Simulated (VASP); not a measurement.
Here is a VASP 6.6.1 calculation.

File POSCAR:

```
MoSe2
1.0
    3.3147566404      0.0000000000      0.0000000000
   -1.6573783202      2.8706634579      0.0000000000
    0.0000000000      0.0000000000     16.9611278432
Mo Se
2 4
Direct
    0.3333333333      0.6666666667      0.2500000000
    0.6666666667      0.3333333333      0.7500000000
    0.3333333333      0.6666666667      0.6515408902
    0.6666666667      0.3333333333      0.1515408902
    0.3333333333      0.6666666667      0.8484591098
    0.6666666667      0.3333333333      0.3484591098
```

The input INCAR.step1:

```
ALGO = Normal ; EDIFF = 1E-6
ENCUT = 400 ; GGA = PE
GGA_COMPAT = False ; ISIF = 2
ISMEAR = 0 ; KPAR = 4
LASPH = True ; LCHARG = True
LMAXMIX = 4 ; LORBIT = 11
LORBMOM = True ; LREAL = False
LSORBIT = True ; LWAVE = False
MAGMOM = 0 0 0.05 0 0 0.05 0 0 0 0 0 0 0 0 0 0 0 0 ; NBANDS = 68
NEDOS = 2001 ; NELM = 200
PREC = Accurate ; SIGMA = 0.05
```

KPOINTS.step1

```
k-points
0
Gamma
  8 8 2
```

The input INCAR.step2:

```
ALGO = Normal ; EDIFF = 1E-6
ENCUT = 400 ; GGA = PE
GGA_COMPAT = False ; ICHARG = 11
ISIF = 2 ; ISMEAR = -5
KPAR = 4 ; LASPH = True
LCHARG = False ; LMAXMIX = 4
LORBIT = 11 ; LORBMOM = True
LREAL = False ; LSORBIT = True
LWAVE = False ; MAGMOM = 0 0 0.05 0 0 0.05 0 0 0 0 0 0 0 0 0 0 0 0
NBANDS = 68 ; NEDOS = 2001
NELM = 200 ; PREC = Accurate
SIGMA = 0.05
```

File KPOINTS.step2:

```
k-points
0
Gamma
  12 12 3
```

Potentials or basis: VASP PAW PBE potentials, release 64 (Mo_sv, Se).

Command:

```console
$ cat potpaw_PBE.64/Mo_sv/POTCAR potpaw_PBE.64/Se/POTCAR > POTCAR
$ cp INCAR.step1 INCAR
$ cp KPOINTS.step1 KPOINTS
$ mpirun -np 4 vasp_ncl > vasp.out
$ cp INCAR.step2 INCAR
$ cp KPOINTS.step2 KPOINTS
$ mpirun -np 4 vasp_ncl > vasp.out
```

Task: Predict the net moment.

Result: 0.00 μB per cell.

Moments on the atoms (μB; x, y, z):
```
Mo  0.00 0.00 0.00
Mo  0.00 0.00 0.00
Se  0.00 0.00 0.00
Se  0.00 0.00 0.00
Se  0.00 0.00 0.00
Se  0.00 0.00 0.00
```

The VASP run behind this (6 atoms in its input) took 6.5 min of wall time on 4 MPI ranks of Intel Xeon Platinum 8259CL (Skylake/Cascade Lake). The host was shared with other jobs.
